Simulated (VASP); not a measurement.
# Li (P4/mbm) in VASP: single point with PBE

Aim: the single point of Li with PBE.

Program: VASP 6.6.1. These are calculated values, not measurements. Logs are shortened: lines on timing, memory, paths and dates and some standing lists are left out, and cuts for length are marked.

## Step 1: The cell of the first run

The structure is tetragonal, space group P4/mbm (No. 127). Conventional cell: a = 6.804 Å, b = 6.804 Å, c = 2.784 Å, α = 90.00°, β = 90.00°, γ = 90.00°. Within 3.4 Å of Li (site symmetry m2m) lie 5 Li at 2.61 to 2.78 Å. Within 3.4 Å of Li (site symmetry 4/m) lie 6 Li at 2.61 to 2.78 Å.

## Step 2: Single point, PBE

POSCAR reads:

```
Li
1.0
    6.8040143430      0.0000000000      0.0000000000
    0.0000000000      6.8040143430      0.0000000000
    0.0000000000      0.0000000000      2.7840900175
Li
6
Direct
    0.1440836791      0.3559163209      0.0000000000
    0.3559163209      0.8559163209      0.0000000000
    0.8559163209      0.6440836791      0.0000000000
    0.6440836791      0.1440836791      0.0000000000
    0.0000000000      0.0000000000      0.0000000000
    0.5000000000      0.5000000000      0.0000000000
```

INCAR.step1 reads:

```
PREC     = Accurate       # precision mode
ENCUT    = 520            # plane-wave cutoff, eV
EDIFF    = 1E-6           # SCF threshold, eV
ISMEAR   = 0              # smearing method
SIGMA    = 0.1            # smearing width, eV
LREAL    = F              # projectors in reciprocal space
LASPH    = T              # aspherical terms in the spheres
NELM     = 60             # most SCF steps
ALGO     = Fast           # electronic algorithm
ISIF     = 2              # what is computed and relaxed
LWAVE    = F              # write WAVECAR
LCHARG   = T              # write CHGCAR
GGA      = PE             # functional
NBANDS   = 18             # bands
```

KPOINTS.step1 reads:

```
regular mesh
0
Gamma
  6 6 14
```

INCAR.step2 reads:

```
PREC     = Accurate       # precision mode
ENCUT    = 520            # plane-wave cutoff, eV
EDIFF    = 1E-6           # SCF threshold, eV
ISMEAR   = -5             # smearing method
SIGMA    = 0.1            # smearing width, eV
LREAL    = F              # projectors in reciprocal space
LASPH    = T              # aspherical terms in the spheres
NELM     = 60             # most SCF steps
ALGO     = Fast           # electronic algorithm
ISIF     = 2              # what is computed and relaxed
LWAVE    = F              # write WAVECAR
LCHARG   = F              # write CHGCAR
GGA      = PE             # functional
LORBIT   = 10             # projections on sites
NBANDS   = 18             # bands
NEDOS    = 2001           # points of the DOS
ICHARG   = 11             # starting density
```

KPOINTS.step2 reads:

```
regular mesh
0
Gamma
  9 9 21
```

Potentials or basis: VASP PAW PBE potentials, release 64 (Li_sv).

Started as:

```console
> cat potpaw_PBE.64/Li_sv/POTCAR > POTCAR
> cp INCAR.step1 INCAR
> cp KPOINTS.step1 KPOINTS
> mpirun -np 1 vasp_std > vasp.out
> cp INCAR.step2 INCAR
> cp KPOINTS.step2 KPOINTS
> mpirun -np 1 vasp_std > vasp.out
```

OUTCAR:

```text
PREC = Accurate
   ENCUT = 520
   EDIFF = 1E-6
   ISMEAR = -5
   LREAL = F
   LASPH = T
   NELM = 60
   ISIF = 2
   GGA = PE
   LORBIT = 10
   ICHARG = 11

 ion  position               nearest neighbor table
   1  0.144  0.356  0.000-
   2  0.356  0.856  0.000-
   3  0.856  0.644  0.000-
   4  0.644  0.144  0.000-
   5  0.000  0.000  0.000-
   6  0.500  0.500  0.000-

  LATTYP: Found a simple tetragonal cell.
 ALAT       =     6.8040143430
 C/A-ratio  =     0.4091834434

  Lattice vectors:

 A1 = (   6.8040143430,   0.0000000000,   0.0000000000)
 A2 = (   0.0000000000,   6.8040143430,   0.0000000000)
 A3 = (   0.0000000000,   0.0000000000,   2.7840900175)

Analysis of symmetry for initial positions (statically):
=====================================================================
 Subroutine PRICEL returns:
 Original cell was already a primitive cell.

 Routine SETGRP: Setting up the symmetry group for a
 simple tetragonal supercell.

 Subroutine GETGRP returns: Found 16 space group operations
 (whereof  8 operations were pure point group operations)
 out of a pool of 16 trial point group operations.

The static configuration has the point symmetry C_4h.
 The point group associated with its full space group is D_4h.

Analysis of symmetry for dynamics (positions and initial velocities):
=====================================================================
 Subroutine PRICEL returns:
 Original cell was already a primitive cell.

 Routine SETGRP: Setting up the symmetry group for a
 simple tetragonal supercell.

 Subroutine GETGRP returns: Found 16 space group operations
 (whereof  8 operations were pure point group operations)
 out of a pool of 16 trial point group operations.

The dynamic configuration has the point symmetry C_4h.
 The point group associated with its full space group is D_4h.

 Subroutine INISYM returns: Found 16 space group operations
 (whereof  8 operations are pure point group operations),
 and found     1 'primitive' translations

----------------------------------------------------------------------------------------

                                     Primitive cell

  volume of cell :     128.8884

  direct lattice vectors                    reciprocal lattice vectors
     6.804014343  0.000000000  0.000000000     0.146972059  0.000000000  0.000000000
     0.000000000  6.804014343  0.000000000     0.000000000  0.146972059  0.000000000
     0.000000000  0.000000000  2.784090018     0.000000000  0.000000000  0.359183788

  length of vectors
     6.804014343  6.804014343  2.784090018     0.146972059  0.146972059  0.359183788

  position of ions in fractional coordinates (direct lattice)
     0.144083679  0.355916321  0.000000000
     0.355916321  0.855916321  0.000000000
     0.855916321  0.644083679  0.000000000
     0.644083679  0.144083679  0.000000000
     0.000000000  0.000000000  0.000000000
     0.500000000  0.500000000  0.000000000

  ion indices of the primitive-cell ions
   primitive index   ion index
                 1           1
                 2           2
                 3           3
                 4           4
                 5           5
                 6           6

----------------------------------------------------------------------------------------

 KPOINTS: regular mesh

Automatic generation of k-mesh.
 Grid dimensions read from file:
 generate k-points for:    9    9   21

 Generating k-lattice:

  Cartesian coordinates                     Fractional coordinates (reciprocal lattice)
     0.016330229  0.000000000  0.000000000     0.111111111  0.000000000  0.000000000
     0.000000000  0.016330229  0.000000000     0.000000000  0.111111111  0.000000000
     0.000000000  0.000000000  0.017103990     0.000000000  0.000000000  0.047619048

  Length of vectors
     0.016330229  0.016330229  0.017103990

  Shift w.r.t. Gamma in fractional coordinates (k-lattice)
     0.000000000  0.000000000  0.000000000

 TETIRR: Found   2521 inequivalent tetrahedra from    10206

 Subroutine IBZKPT returns following result:
 ===========================================

 Found    165 irreducible k-points:

 Following reciprocal coordinates:
            Coordinates               Weight
  0.000000  0.000000  0.000000      1.000000
  0.111111  0.000000  0.000000      4.000000
  0.222222  0.000000  0.000000      4.000000
  0.333333  0.000000  0.000000      4.000000
  0.444444  0.000000  0.000000      4.000000
  0.111111  0.111111  0.000000      4.000000
[... 16 lines left out ...]
  0.333333  0.111111  0.047619     16.000000
  0.444444  0.111111  0.047619     16.000000
 [... further k-points ...]
   k-points           NKPTS =    165   k-points in BZ     NKDIM =    165   number of bands    NBANDS=     18
   number of dos      NEDOS =   2001   number of ions     NIONS =      6
   total plane-waves  NPLWV =  69984
   dimension x,y,z NGX =    54 NGY =   54 NGZ =   24
   dimension x,y,z NGXF=   108 NGYF=  108 NGZF=   48
   ions per type =               6
   NGX,Y,Z   is equivalent  to a cutoff of  13.19, 13.19, 14.33 a.u.
   NGXF,Y,Z  is equivalent  to a cutoff of  26.39, 26.39, 28.66 a.u.
 SYSTEM =  unknown system
   PREC   = accura    normal or accurate (medium, high low for compatibility)
   ISTART =      0    job   : 0-new  1-cont  2-samecut
   ICHARG =     11    charge: 1-file 2-atom 10-const
   ISPIN  =      1    spin polarized calculation?
   LNONCOLLINEAR =      F non collinear calculations
   LSORBIT =      F    spin-orbit coupling
   LASPH  =      T    aspherical Exc in radial PAW
   ENCUT  =  520.0 eV  38.22 Ry    6.18 a.u.  12.65 12.65  5.18*2*pi/ulx,y,z
   NELM   =     60;   NELMIN=  2; NELMDL=  0     # of ELM steps
   EDIFF  = 0.1E-05   stopping-criterion for ELM
   LREAL  =      F    real-space projection
   EDIFFG = 0.1E-04   stopping-criterion for IOM
   NSW    =      0    number of steps for IOM
   IBRION =     -1    ionic relax: 0-MD 1-quasi-New 2-CG
   NFREE  =      0    steps in history (QN), initial steepest desc. (CG)
   ISIF   =      2    stress and relaxation
   ISYM   =      2    0-nonsym 1-usesym 2-fastsym
   POTIM  = 0.5000    time-step for ionic-motion
   TEBEG  =    0.0;   TEEND  =   0.0 temperature during run
   PSTRESS=    0.0 pullay stress
   NELECT =      18.0000    total number of electrons
   NUPDOWN=      -1.0000    fix difference up-down
   EMIN   =  10.00;   EMAX   =-10.00  energy-range for DOS
   EFERMI =   0.00;   METHOD = LEGACY
   ISMEAR =    -5;   SIGMA  =   0.10  broadening in eV -4-tet -1-fermi 0-gaus
   EFERMI_NEDOS =   21; number of points for ismear=-14 and -15
   IALGO  =     68    algorithm
   IMIX   =      4    mixing-type and parameters
     AMIX     =   0.40;   BMIX     =  1.00
     AMIX_MAG =   1.60;   BMIX_MAG =  1.00
  volume/ion in A,a.u.               =      21.48       144.96
  Fermi-wavevector in a.u.,A,eV,Ry     =   0.849365  1.605067  9.815530  0.721421
  Thomas-Fermi vector in A             =   1.965174
   LORBIT       =     10    0 simple, 1 ext, 2 COOP (PROOUT), +10 PAW based schemes
   GGA     = PE    functional components
   LHFCALC =     F    Hartree Fock is set to
   AEXX    =    0.0000 exact exchange contribution
   IVDW    =     0    specifies the selected vdW correction
   LEPSILON=     F    determine dielectric tensor
   LRPA    =     F    only Hartree local field effects (RPA)
 non-spin polarized calculation
 RMM-DIIS sequential band-by-band and
 Fermi weights with tetrahedron method with Bloechl corrections
  energy-cutoff  :      520.00
  volume of cell :      128.89
 maximum number of plane-waves:      3498
 NGX is ok and might be reduce to    54

 number of electron      18.0000000 magnetization

 Free energy of the ion-electron system (eV)
  ---------------------------------------------------
  ext. energy  EPLUGINS =         0.00000000
  ---------------------------------------------------
  free energy    TOTEN  =       -10.18235742 eV

  energy without entropy =      -10.18235742  energy(sigma->0) =      -10.18235742

 E-fermi :   0.5266     XC(G=0):  -6.8941

 val. band max:        0.6475521425   @ k =   0.0000   0.0000   0.2857
 cond. band min:       0.4991934083   @ k =   0.4444   0.0000   0.0000
 fundamental gap:     -0.1483587342
 Fermi energy:         0.5266161322

 k-point     1 :       0.0000    0.0000    0.0000
  band No.  band energies     occupation
      1     -46.5567      2.00000
      2     -46.5514      2.00000
      3     -46.5434      2.00000
      4     -46.5434      2.00000
      5     -46.4323      2.00000
      6     -46.4283      2.00000
[... 10 lines left out ...]
     17       8.6557      0.00000
     18       8.6569      0.00000

 k-point     2 :       0.1111    0.0000    0.0000
  band No.  band energies     occupation
      1     -46.5565      2.00000
      2     -46.5515      2.00000
      3     -46.5435      2.00000
      4     -46.5435      2.00000
      5     -46.4322      2.00000
      6     -46.4283      2.00000
[... 10 lines left out ...]
     17       8.1949      0.00000
     18       8.6776      0.00000

 k-point     3 :       0.2222    0.0000    0.0000
  band No.  band energies     occupation
      1     -46.5558      2.00000
      2     -46.5517      2.00000
      3     -46.5438      2.00000
      4     -46.5437      2.00000
      5     -46.4318      2.00000
      6     -46.4287      2.00000
[... 412 lines left out ...]
 k-point    23 :       0.3333    0.1111    0.0476
  band No.  band energies     occupation
      1     -46.5543      2.00000
      2     -46.5516      2.00000
      3     -46.5439      2.00000
      4     -46.5437      2.00000
      5     -46.4308      2.00000
      6     -46.4288      2.00000
[... 10 lines left out ...]
     17       6.9342      0.00000
     18       7.2344      0.00000

 k-point    24 :       0.4444    0.1111    0.0476
  band No.  band energies     occupation
      1     -46.5533      2.00000
      2     -46.5523      2.00000
      3     -46.5441      2.00000
      4     -46.5440      2.00000
      5     -46.4301      2.00000
      6     -46.4294      2.00000
[... 10 lines left out ...]
     17       6.4230      0.00000
     18       6.7055      0.00000

 [... further k-points ...]

------------------------ aborting loop because EDIFF is reached ----------------------------------------

  FORCE on cell =-STRESS in cart. coord.  units (eV):
  Direction    XX          YY          ZZ          XY          YZ          ZX
  --------------------------------------------------------------------------------------
  -------------------------------------------------------------------------------------
  Total       -0.1153545     -0.1153545      0.0029627      0.0000000     -0.0000000      0.0000000
  in kB       -1.4339408     -1.4339408      0.0368285      0.0000000     -0.0000000      0.0000000
  external PRESSURE =      -0.9436844 kB  Pullay stress =       0.0000000 kB

 VOLUME and BASIS-vectors are now :
 -----------------------------------------------------------------------------
  energy-cutoff  :      520.00
  volume of cell :      128.89
      direct lattice vectors                 reciprocal lattice vectors
     6.804014343  0.000000000  0.000000000     0.146972059  0.000000000  0.000000000
     0.000000000  6.804014343  0.000000000     0.000000000  0.146972059  0.000000000
     0.000000000  0.000000000  2.784090018     0.000000000  0.000000000  0.359183788

 POSITION                                       TOTAL-FORCE (eV/Angst)
 -----------------------------------------------------------------------------------
      0.98035      2.42166      0.00000         0.003812     -0.003812      0.000000
      2.42166      5.82367      0.00000        -0.003812     -0.003812      0.000000
      5.82367      4.38235      0.00000        -0.003812      0.003812     -0.000000
      4.38235      0.98035      0.00000         0.003812      0.003812     -0.000000
      0.00000      0.00000      0.00000        -0.000000     -0.000000     -0.000000
      3.40201      3.40201      0.00000        -0.000000     -0.000000     -0.000000
 -----------------------------------------------------------------------------------
    total drift:                                0.000000      0.000000      0.000000

  FREE ENERGIE OF THE ION-ELECTRON SYSTEM (eV)
  ---------------------------------------------------
  free  energy   TOTEN  =       -10.1823574188 eV

  energy  without entropy=      -10.1823574188  energy(sigma->0) =      -10.18235742

 total charge

# of ion       s       p       d       tot
------------------------------------------
    1        2.028   0.042   0.000   2.069
    2        2.028   0.042   0.000   2.069
    3        2.028   0.042   0.000   2.069
    4        2.028   0.042   0.000   2.069
    5        2.039   0.046   0.000   2.085
    6        2.039   0.046   0.000   2.085
--------------------------------------------------
tot         12.190   0.258   0.000  12.448
```

Wall time 10 min (1 thread of Intel Xeon Platinum 8488C (Sapphire Rapids), shared host); peak memory 0.4 GiB.

What came out:

- Valence electrons inside the program's atomic spheres: Li 2.07, 2.08 (each value once)

Levels at points of the mesh, in eV from the Fermi level:
```
           k point  band 6  band 7  band 8  band 9  band 10  band 11  band 12  band 13  band 14  band 15
(0.00, 0.00, 0.00)  -46.95   -3.50   -1.25   -1.25    -1.02    -0.89     1.04     1.04     2.00     2.64
```

Caveat: the cutoff is under 1.25 times the usual one of these potentials, so pressure, stress and relaxed cells hold a basis-set (Pulay) error.
